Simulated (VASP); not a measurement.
Write the native input for VASP 6.6.1 that does the following.

| Quantity | Value |
| --- | --- |
| Task | single point |
| Functional | LDA |
| Potentials or basis | VASP PAW PBE potentials, release 64 (Cs_sv, S, Yb) |
| Cutoff | 520 eV |
| k mesh | 5 × 5 × 2 |
| Occupations | gaussian, width 0.05 eV |
| Spin | collinear spin, ferromagnetic start |
| Starting moments | [0.01, 0.01, 0.14, 0.14, 0.14, 0.14, 0.7, 0.7] μB |
| Hubbard terms | Yb f U = 8.0 eV, J = 0.5 eV |
| Dipole correction | no |
| LDAUTYPE | 1 |
| Hund's J | 0.5 |
| Further INCAR settings | ALGO = Normal; EDIFF = 1e-06; NBANDS = 59 |

The structure of CsYbS2 lies in POSCAR:

```
CsYbS2
1.0
    4.2464761300      0.0000000000      0.0000000000
   -2.1232380600      3.6775562000      0.0000000000
    0.0000000000      0.0000000000     15.7190260100
Cs S Yb
2 4 2
Direct
    0.6666666667      0.3333333333      0.2500000000
    0.3333333333      0.6666666667      0.7500000000
    0.6666666667      0.3333333333      0.9096850000
    0.3333333333      0.6666666667      0.0903150000
    0.3333333333      0.6666666667      0.4096850000
    0.6666666667      0.3333333333      0.5903150000
    0.0000000000      0.0000000000      0.5000000000
    0.0000000000      0.0000000000      0.0000000000
```

The input as run:

INCAR

```
SYSTEM = CsYbS2
PREC = Accurate ; ENCUT = 520
EDIFF = 1E-6 ; ISMEAR = 0
SIGMA = 0.05 ; LREAL = .False.
LASPH = .True. ; NELM = 150
ALGO = Normal ; ISIF = 2
LWAVE = .False. ; LCHARG = .False.
ISPIN = 2 ; MAGMOM = 0.01 0.01 0.14 0.14 0.14 0.14 0.7 0.7
LORBIT = 11 ; LMAXMIX = 6
LDAU = .True. ; LDAUTYPE = 1
LDAUL = -1 -1 3 ; LDAUU = 0 0 8
LDAUJ = 0 0 0.5 ; LDAUPRINT = 1
GGA = CA ; NBANDS = 59
```

KPOINTS

```
regular mesh
0
Gamma
  5 5 2
  0 0 0
```

Potentials or basis: VASP PAW PBE potentials, release 64 (Cs_sv, S, Yb).

Launch:

```sh
$ cat potpaw_PBE.64/Cs_sv/POTCAR potpaw_PBE.64/S/POTCAR potpaw_PBE.64/Yb/POTCAR > POTCAR
$ mpirun -np 1 vasp_std > vasp.out
```

It gave:

The pressure is -6.7 GPa and the largest force is 0.602 eV/Å. The band gap on the k mesh is 0.31 eV (least direct gap 0.46 eV). The net moment is 2.00 μB per cell and the site moments are Cs +0.00; S +0.03; Yb +0.86 μB. The valence electrons inside the program's atomic spheres are Cs 6.59; S 3.69; Yb 21.73.

Caveat: the cell stands under tension; the PAW data sets were made with another functional, which shifts forces and pressure a little; spin-orbit coupling is left out, which moves the levels of the heavy elements.

Run time: 20 min on 1 thread of AMD EPYC 7R13 Processor (Zen 3) (shared host), peak memory 0.44 GiB.
